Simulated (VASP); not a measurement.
**Mg16O: single point with PBE**

Mg16O, a slab with vacuum:

```
Mg O
1.0
     6.42014    0.00000    0.00000
    -3.21007    5.56000    0.00000
     0.00000    0.00000   24.71478
Mg O
16 1
Direct
  0.33333 0.16667 0.16185
  0.33333 0.66667 0.16185
  0.83333 0.16667 0.16185
  0.83333 0.66667 0.16185
  0.16667 0.33333 0.26579
  0.16667 0.83333 0.26579
  0.66667 0.33333 0.26579
  0.66667 0.83333 0.26579
  0.33333 0.16667 0.36828
  0.33333 0.66667 0.36828
  0.83333 0.16667 0.36828
  0.83333 0.66667 0.36828
  0.16667 0.33333 0.47400
  0.16667 0.83333 0.47400
  0.66667 0.33333 0.47400
  0.66667 0.83333 0.47400
  0.44444 0.05556 0.60064
```

| Item | Value |
| --- | --- |
| Program | VASP 6.6.1 |
| Task | single point |
| Functional | PBE |
| Potentials or basis | VASP PAW PBE potentials, release 64 (Mg, O) |
| Cutoff | 520 eV |
| k mesh | 6 × 6 × 1 |
| Occupations | gaussian, width 0.1 eV |
| Spin | no spin polarisation |

```yaml
Largest_force: 1.618 eV/Å
Band_gap_on_the_k_mesh: zero (bands 19 and 20 overlap by 0.52 eV)
```

Forces in eV/Å, atoms in the order of the input:
```
Mg   0.021 -0.012 -0.071
Mg   0.000  0.025 -0.074
Mg  -0.021 -0.012 -0.074
Mg   0.000  0.000 -0.087
Mg   0.000  0.000 -0.024
Mg   0.011  0.007 -0.006
Mg  -0.001 -0.013 -0.006
Mg  -0.011  0.006 -0.008
Mg   0.007 -0.004  0.104
Mg  -0.002  0.009  0.084
Mg  -0.009 -0.002  0.084
Mg   0.004 -0.003  0.054
Mg   0.020 -0.012  0.173
Mg   0.094  0.114  0.590
Mg  -0.052 -0.138  0.590
Mg  -0.055  0.032  0.289
O   -0.006  0.004 -1.618
```

Levels at points of the mesh, in eV from the Fermi level:
| k point | band 17 | band 18 | band 19 | band 20 | band 21 | band 22 |
| --- | --- | --- | --- | --- | --- | --- |
| (0.00, 0.00, 0.00) | -1.09 | -0.87 | -0.19 | -0.11 | -0.10 | 0.23 |
| (0.50, 0.00, 0.00) | -0.13 | -0.09 | 0.40 | 0.48 | 0.66 | 0.71 |
| (0.50, 0.50, 0.00) | -0.13 | -0.09 | 0.40 | 0.48 | 0.65 | 0.73 |

Run time: 13 min on 1 thread of AMD EPYC 9R45 96-Core Processor (Zen 5) (shared host), peak memory 0.91 GiB.
